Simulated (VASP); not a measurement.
Input of a VASP 6.6.1 run:

The input POSCAR:

```
ZrC
1.0
    0.0000000000      2.3561044200      2.3561044200
    2.3561044200      0.0000000000      2.3561044200
    2.3561044200      2.3561044200      0.0000000000
Zr C
1 1
Direct
    0.5000000000      0.5000000000      0.5000000000
    0.0000000000      0.0000000000      0.0000000000
```

INCAR.step1

```
  PREC = Accurate
  ENCUT = 520
  ISMEAR = -1
  SIGMA = 0.1
  LREAL = F
  LASPH = T
  NELM = 80
  GGA = PE
  ALGO = Normal
  EDIFF = 1E-4
  LWAVE = T
  LCHARG = F
```

INCAR.step2

```
  PREC = Accurate
  ENCUT = 520
  EDIFF = 1E-6
  ISMEAR = -1
  SIGMA = 0.1
  LREAL = F
  LASPH = T
  NELM = 80
  ALGO = Normal
  ISIF = 2
  LWAVE = F
  LCHARG = F
  METAGGA = R2SCAN
  LMIXTAU = T
  IBRION = 2
  NSW = 50
  EDIFFG = -0.01
  ISTART = 1
```

Contents of KPOINTS:

```
Automatic mesh
0
Gamma
  12 12 12
```

Potentials or basis: VASP PAW PBE potentials, release 64 (Zr_sv, C).

The run is started by

```bash
$ cat potpaw_PBE.64/Zr_sv/POTCAR potpaw_PBE.64/C/POTCAR > POTCAR
$ cp INCAR.step1 INCAR
$ mpirun -np 1 vasp_std > vasp.out
$ cp INCAR.step2 INCAR
$ mpirun -np 1 vasp_std > vasp.out
```

(1) Estimate the band gap on the k mesh.

Results:

(1) zero (bands 8 and 9 overlap by 1.32 eV).

Caveat: the relaxation stopped at its first step, so nothing moved.

Run time: the r2SCAN relaxation behind this (2 atoms in its input) took 52 s (wall time) on one MPI rank of Intel Xeon 6975P-C (Granite Rapids). The host was shared with other jobs, which can slow a run.
